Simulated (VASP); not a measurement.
# SiO2 (P2_13) in VASP: electric field gradients with PBE

Aim: the electric field gradients of SiO2 with PBE.

Everything below comes from runs of VASP 6.6.1. Logs are shortened: lines on timing, memory, paths and dates and some standing lists are left out, and cuts for length are marked.

## Step 1: The cell of the first run

Symmetry: P2_13, No. 198, cubic system. Conventional cell: a = 7.160 Å, b = 7.160 Å, c = 7.160 Å, α = 90.00°, β = 90.00°, γ = 90.00°. Within 2.1 Å of Si (site symmetry 3) lie 4 O at 1.60 to 1.61 Å. Within 2.2 Å of Si (site symmetry 3) lie 4 O at 1.65 to 1.67 Å. O (site symmetry 3) has 2 Si at 1.61 to 1.65 Å within 2.1 Å. O (site symmetry 1) has 2 Si at 1.60 to 1.67 Å within 2.1 Å.

## Step 2: Electric field gradients, PBE

INCAR

```
  ALGO = Normal
  EDIFF = 1E-8
  ENCUT = 520
  GGA = PE
  GGA_COMPAT = False
  ISIF = 2
  ISMEAR = -1
  LASPH = True
  LCHARG = False
  LEFG = True
  LREAL = False
  LWAVE = False
  NBANDS = 82
  NELM = 120
  PREC = Accurate
  SIGMA = 0.01
```

KPOINTS

```
k-points
0
Gamma
  4 4 4
```

POSCAR

```
SiO2
1.0
    7.1600000000      0.0000000000      0.0000000000
    0.0000000000      7.1600000000      0.0000000000
    0.0000000000      0.0000000000      7.1600000000
Si O
8 16
Direct
    0.2550000000      0.2550000000      0.2550000000
    0.2450000000      0.7450000000      0.7550000000
    0.7550000000      0.2450000000      0.7450000000
    0.7450000000      0.7550000000      0.2450000000
    0.9920000000      0.9920000000      0.9920000000
    0.5080000000      0.0080000000      0.4920000000
    0.4920000000      0.5080000000      0.0080000000
    0.0080000000      0.4920000000      0.5080000000
    0.1250000000      0.1250000000      0.1250000000
    0.3750000000      0.8750000000      0.6250000000
    0.6250000000      0.3750000000      0.8750000000
    0.8750000000      0.6250000000      0.3750000000
    0.6600000000      0.6600000000      0.0620000000
    0.8400000000      0.3400000000      0.5620000000
    0.1600000000      0.8400000000      0.9380000000
    0.3400000000      0.1600000000      0.4380000000
    0.0620000000      0.6600000000      0.6600000000
    0.5620000000      0.8400000000      0.3400000000
    0.9380000000      0.1600000000      0.8400000000
    0.4380000000      0.3400000000      0.1600000000
    0.6600000000      0.0620000000      0.6600000000
    0.3400000000      0.5620000000      0.8400000000
    0.8400000000      0.9380000000      0.1600000000
    0.1600000000      0.4380000000      0.3400000000
```

Potentials or basis: VASP PAW PBE potentials, release 64 (Si, O).

Started as:

```
> cat potpaw_PBE.64/Si/POTCAR potpaw_PBE.64/O/POTCAR > POTCAR
> mpirun -np 1 vasp_std > vasp.out
```

OUTCAR:

```text
EDIFF = 1E-8
   ENCUT = 520
   GGA = PE
   ISIF = 2
   ISMEAR = -1
   LASPH = True
   LREAL = False
   NELM = 120
   PREC = Accurate

 ion  position               nearest neighbor table
   1  0.255  0.255  0.255-  16 1.60  20 1.60  24 1.60   9 1.61   7 3.05   8 3.05   6 3.05
   2  0.245  0.745  0.755-  15 1.60  17 1.60  22 1.60  10 1.61   7 3.05   8 3.05   5 3.05
   3  0.755  0.245  0.745-  14 1.60  19 1.60  21 1.60  11 1.61   6 3.05   8 3.05   5 3.05
   4  0.745  0.755  0.245-  13 1.60  18 1.60  23 1.60  12 1.61   6 3.05   7 3.05   5 3.05
   5  0.992  0.992  0.992-   9 1.65  15 1.67  19 1.67  23 1.67   3 3.05   4 3.05   2 3.05
   6  0.508  0.008  0.492-  10 1.65  16 1.67  18 1.67  21 1.67   3 3.05   4 3.05   1 3.05
   7  0.492  0.508  0.008-  11 1.65  13 1.67  20 1.67  22 1.67   2 3.05   4 3.05   1 3.05
   8  0.008  0.492  0.508-  12 1.65  14 1.67  17 1.67  24 1.67   2 3.05   3 3.05   1 3.05
   9  0.125  0.125  0.125-   1 1.61   5 1.65
  10  0.375  0.875  0.625-   2 1.61   6 1.65
  11  0.625  0.375  0.875-   3 1.61   7 1.65
  12  0.875  0.625  0.375-   4 1.61   8 1.65
  13  0.660  0.660  0.062-   4 1.60   7 1.67
  14  0.840  0.340  0.562-   3 1.60   8 1.67
[... 8 lines left out ...]
  23  0.840  0.938  0.160-   4 1.60   5 1.67
  24  0.160  0.438  0.340-   1 1.60   8 1.67

  LATTYP: Found a simple cubic cell.
 ALAT       =     7.1600000000

  Lattice vectors:

 A1 = (   7.1600000000,   0.0000000000,   0.0000000000)
 A2 = (   0.0000000000,   7.1600000000,   0.0000000000)
 A3 = (   0.0000000000,   0.0000000000,   7.1600000000)

Analysis of symmetry for initial positions (statically):
=====================================================================
 Subroutine PRICEL returns:
 Original cell was already a primitive cell.

 Routine SETGRP: Setting up the symmetry group for a
 simple cubic supercell.

 Subroutine GETGRP returns: Found 12 space group operations
 (whereof  3 operations were pure point group operations)
 out of a pool of 48 trial point group operations.

The static configuration has the point symmetry C_3 .
 The point group associated with its full space group is T   .

Analysis of symmetry for dynamics (positions and initial velocities):
=====================================================================
 Subroutine PRICEL returns:
 Original cell was already a primitive cell.

 Routine SETGRP: Setting up the symmetry group for a
 simple cubic supercell.

 Subroutine GETGRP returns: Found 12 space group operations
 (whereof  3 operations were pure point group operations)
 out of a pool of 48 trial point group operations.

The dynamic configuration has the point symmetry C_3 .
 The point group associated with its full space group is T   .

 Subroutine INISYM returns: Found 12 space group operations
 (whereof  3 operations are pure point group operations),
 and found     1 'primitive' translations

----------------------------------------------------------------------------------------

                                     Primitive cell

  volume of cell :     367.0617

  direct lattice vectors                    reciprocal lattice vectors
     7.160000000  0.000000000  0.000000000     0.139664804  0.000000000  0.000000000
     0.000000000  7.160000000  0.000000000     0.000000000  0.139664804  0.000000000
     0.000000000  0.000000000  7.160000000     0.000000000  0.000000000  0.139664804

  length of vectors
     7.160000000  7.160000000  7.160000000     0.139664804  0.139664804  0.139664804

  position of ions in fractional coordinates (direct lattice)
     0.255000000  0.255000000  0.255000000
     0.245000000  0.745000000  0.755000000
     0.755000000  0.245000000  0.745000000
     0.745000000  0.755000000  0.245000000
     0.992000000  0.992000000  0.992000000
     0.508000000  0.008000000  0.492000000
[... 16 lines left out ...]
     0.840000000  0.938000000  0.160000000
     0.160000000  0.438000000  0.340000000

  ion indices of the primitive-cell ions
   primitive index   ion index
                 1           1
                 2           2
                 3           3
                 4           4
                 5           5
                 6           6
[... 16 lines left out ...]
                23          23
                24          24
[... 67 lines left out ...]
   TEBEG  =    0.0;   TEEND  =   0.0 temperature during run
   PSTRESS=    0.0 pullay stress
   NELECT =     128.0000    total number of electrons
   NUPDOWN=      -1.0000    fix difference up-down
   EMIN   =  10.00;   EMAX   =-10.00  energy-range for DOS
   EFERMI =   0.00;   METHOD = LEGACY
   ISMEAR =    -1;   SIGMA  =   0.01  broadening in eV -4-tet -1-fermi 0-gaus
   EFERMI_NEDOS =   21; number of points for ismear=-14 and -15
   IALGO  =     38    algorithm
   IMIX   =      4    mixing-type and parameters
     AMIX     =   0.40;   BMIX     =  1.00
     AMIX_MAG =   1.60;   BMIX_MAG =  1.00
  volume/ion in A,a.u.               =      15.29       103.21
  Fermi-wavevector in a.u.,A,eV,Ry     =   1.152299  2.177529 18.065716  1.327793
  Thomas-Fermi vector in A             =   2.288951
   LORBIT       =      0    0 simple, 1 ext, 2 COOP (PROOUT), +10 PAW based schemes
   GGA     = PE    functional components
   LHFCALC =     F    Hartree Fock is set to
   AEXX    =    0.0000 exact exchange contribution
   IVDW    =     0    specifies the selected vdW correction
   LEPSILON=     F    determine dielectric tensor
   LRPA    =     F    only Hartree local field effects (RPA)
 non-spin polarized calculation
  energy-cutoff  :      520.00
  volume of cell :      367.06
 maximum number of plane-waves:      9952
 NGX is ok and might be reduce to    54

 number of electron     128.0000065 magnetization

 Free energy of the ion-electron system (eV)
  ---------------------------------------------------
  ext. energy  EPLUGINS =         0.00000000
  ---------------------------------------------------
  free energy    TOTEN  =      -184.31312027 eV

  energy without entropy =     -184.31312027  energy(sigma->0) =     -184.31312027

 E-fermi :   0.2455     XC(G=0):  -8.0828

 val. band max:       -0.0647770459   @ k =   0.5000   0.5000   0.2500
 cond. band min:       4.0952399190   @ k =   0.0000   0.0000   0.0000
 fundamental gap:      4.1600169649
 Fermi energy:         0.2455287823

 k-point     1 :       0.0000    0.0000    0.0000
  band No.  band energies     occupation
      1     -19.6504      2.00000
      2     -18.9516      2.00000
      3     -18.9516      2.00000
      4     -18.9516      2.00000
      5     -18.5293      2.00000
      6     -18.5293      2.00000
[... 858 lines left out ...]
     75       8.6887      0.00000
     76       8.6887      0.00000
 [bands above 76 left out]

------------------------ aborting loop because EDIFF is reached ----------------------------------------

  FORCE on cell =-STRESS in cart. coord.  units (eV):
  Direction    XX          YY          ZZ          XY          YZ          ZX
  --------------------------------------------------------------------------------------
  -------------------------------------------------------------------------------------
  Total        7.4676399      7.4676399      7.4676399      0.0000000      0.0000000      0.0000000
  in kB       32.5952926     32.5952926     32.5952926      0.0000000      0.0000000      0.0000000
  external PRESSURE =      32.5952926 kB  Pullay stress =       0.0000000 kB

 VOLUME and BASIS-vectors are now :
 -----------------------------------------------------------------------------
  energy-cutoff  :      520.00
  volume of cell :      367.06
      direct lattice vectors                 reciprocal lattice vectors
     7.160000000  0.000000000  0.000000000     0.139664804  0.000000000  0.000000000
     0.000000000  7.160000000  0.000000000     0.000000000  0.139664804  0.000000000
     0.000000000  0.000000000  7.160000000     0.000000000  0.000000000  0.139664804

 POSITION                                       TOTAL-FORCE (eV/Angst)
 -----------------------------------------------------------------------------------
      1.82580      1.82580      1.82580        -0.858197     -0.858197     -0.858197
      1.75420      5.33420      5.40580         0.858197      0.858197     -0.858197
      5.40580      1.75420      5.33420        -0.858197      0.858197      0.858197
      5.33420      5.40580      1.75420         0.858197     -0.858197      0.858197
      7.10272      7.10272      7.10272         2.024399      2.024399      2.024399
      3.63728      0.05728      3.52272        -2.024399     -2.024399      2.024399
[... 16 lines left out ...]
      6.01440      6.71608      1.14560         1.774450      0.904586     -2.279483
      1.14560      3.13608      2.43440        -1.774450      0.904586      2.279483
 -----------------------------------------------------------------------------------
    total drift:                                0.000000      0.000001      0.000000

  FREE ENERGIE OF THE ION-ELECTRON SYSTEM (eV)
  ---------------------------------------------------
  free  energy   TOTEN  =      -184.3131202653 eV

  energy  without entropy=     -184.3131202653  energy(sigma->0) =     -184.31312027

 Electric field gradients (V/A^2)
---------------------------------------------------------------------
 ion       V_xx      V_yy      V_zz      V_xy      V_xz      V_yz
---------------------------------------------------------------------
   1       0.000     0.000     0.000    -8.285    -8.285    -8.285
   2      -0.000     0.000     0.000    -8.285     8.285     8.285
   3       0.000    -0.000     0.000     8.285     8.285    -8.285
   4       0.000     0.000    -0.000     8.285    -8.285     8.285
   5      -0.000    -0.000    -0.000    13.688    13.688    13.688
   6      -0.000    -0.000     0.000    13.688   -13.688   -13.688
[... 16 lines left out ...]
  23     -36.005    -3.329    39.334    12.124   -65.396   -34.988
  24     -36.005    -3.329    39.334   -12.124   -65.396    34.988
---------------------------------------------------------------------

 Electric field gradients after diagonalization (V/A^2)
 (convention: |V_zz| > |V_xx| > |V_yy|)
----------------------------------------------------------------------
 ion       V_xx      V_yy      V_zz     asymmetry (V_yy - V_xx)/ V_zz
----------------------------------------------------------------------
   1       8.285     8.285   -16.570       0.000
   2       8.285     8.285   -16.570       0.000
   3       8.285     8.285   -16.570       0.000
   4       8.285     8.285   -16.570       0.000
   5     -13.688   -13.688    27.377       0.000
   6     -13.688   -13.688    27.377       0.000
[... 16 lines left out ...]
  23     -74.591   -16.577    91.167       0.636
  24     -74.591   -16.577    91.167       0.636
----------------------------------------------------------------------

           NMR quadrupolar parameters

 Cq : quadrupolar parameter    Cq=e*Q*V_zz/h
 eta: asymmetry parameters     (V_yy - V_xx)/ V_zz
 Q  : nuclear electric quadrupole moment in mb (millibarn)
----------------------------------------------------------------------
 ion       Cq(MHz)       eta       Q (mb)
----------------------------------------------------------------------
   1      -0.040       0.000       1.000
   2      -0.040       0.000       1.000
   3      -0.040       0.000       1.000
   4      -0.040       0.000       1.000
   5       0.066       0.000       1.000
   6       0.066       0.000       1.000
[... 16 lines left out ...]
  23       0.220       0.636       1.000
  24       0.220       0.636       1.000
----------------------------------------------------------------------
```

Run time: 22 min. Hardware: 1 thread of Intel Xeon 8259CL, shared host; peak memory 0.5 GiB.

What came out:

- Free energy: -184.3131 eV
- Pressure: 3.3 GPa
- Largest force: 3.506 eV/Å
- Band gap on the k mesh: 4.16 eV (least direct gap 4.18 eV)
- Largest electric field gradient by atom: Si -16.6, +27.4 (each value once); O +103.6, +91.2 (each value once) V/Å²

Forces in eV/Å, atoms in the order of the input:
```
Si  -0.858 -0.858 -0.858
Si   0.858  0.858 -0.858
Si  -0.858  0.858  0.858
Si   0.858 -0.858  0.858
Si   2.024  2.024  2.024
Si  -2.024 -2.024  2.024
Si   2.024 -2.024 -2.024
Si  -2.024  2.024 -2.024
O    1.308  1.308  1.308
O   -1.308 -1.308  1.308
O    1.308 -1.308 -1.308
O   -1.308  1.308 -1.308
O   -2.279 -1.774 -0.905
O    2.279  1.774 -0.905
O   -2.279  1.774  0.905
O    2.279 -1.774  0.905
O   -0.905 -2.279 -1.774
O   -0.905  2.279  1.774
O    0.905 -2.279  1.774
O    0.905  2.279 -1.774
O   -1.774 -0.905 -2.279
O    1.774 -0.905  2.279
O    1.774  0.905 -2.279
O   -1.774  0.905  2.279
```

Electric field gradients, principal values (V/Å²):
```csv
atom,least,middle,greatest (by size)
1 Si,8.285,8.285,-16.570
2 Si,8.285,8.285,-16.570
3 Si,8.285,8.285,-16.570
4 Si,8.285,8.285,-16.570
5 Si,-13.688,-13.688,27.377
6 Si,-13.688,-13.688,27.377
7 Si,-13.688,-13.688,27.377
8 Si,-13.688,-13.688,27.377
9 O,-51.800,-51.800,103.601
10 O,-51.800,-51.800,103.601
11 O,-51.800,-51.800,103.601
12 O,-51.800,-51.800,103.601
13 O,-16.577,-74.591,91.167
14 O,-16.577,-74.591,91.167
15 O,-16.577,-74.591,91.167
16 O,-16.577,-74.591,91.167
17 O,-16.577,-74.591,91.167
18 O,-16.577,-74.591,91.167
19 O,-16.577,-74.591,91.167
20 O,-16.577,-74.591,91.167
21 O,-16.577,-74.591,91.167
22 O,-16.577,-74.591,91.167
23 O,-16.577,-74.591,91.167
24 O,-16.577,-74.591,91.167
```

Caveat: the cell stands under pressure; without QUAD_EFG the Cq values of the log hold for a quadrupole moment of 1 mb, not for the nuclei; forces of over 1 eV/Å act on the atoms, so gaps and moduli don't describe the material at rest.
